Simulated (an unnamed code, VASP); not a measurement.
**V2O3 in VASP and in the unnamed code**

```
V O
1.0
     2.42593    1.40061    4.77059
    -2.42593    1.40061    4.77059
     0.00000   -2.80122    4.77059
V O
4 6
Direct
  0.34029 0.34029 0.34029
  0.15971 0.15971 0.15971
  0.65971 0.65971 0.65971
  0.84029 0.84029 0.84029
  0.57445 0.92555 0.25000
  0.25000 0.57445 0.92555
  0.92555 0.25000 0.57445
  0.42555 0.07445 0.75000
  0.75000 0.42555 0.07445
  0.07445 0.75000 0.42555
```

Alike in both runs: functional PBE; k mesh 6 × 6 × 6; occupations gaussian, width 0.05 eV; collinear spin.

The unnamed code relaxed the structure, and its values are those at the end. VASP's run is a single point on that final structure, the one shown.

|  | VASP | unnamed code |
| --- | --- | --- |
| version | VASP 6.6.1 | unnamed code |
| potentials or method | VASP PAW PBE potentials, release 64 (V_sv, O) | scalar-relativistic, plane waves, PAW |
| plane-wave cutoff (eV) | 600 | 420 |
| valence electrons in the cell | 88 | 88 |

```csv
,VASP,unnamed code,unnamed code less VASP
gap on the k mesh at the Fermi level (eV),none,none,-
pressure (GPa),0.7,0.0,-0.73
rms of the force components (eV/Å),0.009,0.001,-0.0082
net moment per atom (μB),0.45,0.45,0.000
size of the moment on the site where the two differ most (μB),1.05,0.84,-0.210
```

Site moments also hang on the region over which each program counts them. A gap of «none» marks a metal or a gap that the smearing closes. With one functional, cell and mesh, what is left measures potentials, basis and numerics.

Cost of the runs:

|  | VASP | unnamed code |
| --- | --- | --- |
| wall time | not given | 67 s |
| run on | 1 core | 4 threads |
| processor | Intel Xeon 6975P-C (Granite Rapids) | Arm Neoverse V2 |
| launch command | `mpirun -np 1 vasp_std > vasp.out` | `dft run input.yaml --threads 4 --pin off --max-ram 10240MiB --backend cpu --events-out ev --progress --plain --runs-dir out` |

Each time is that of a single run on a host shared with other jobs, which can slow it. The unnamed code's time covers its whole relaxation, of 9 steps. The unnamed code was a development build. These times show the scale of the cost.
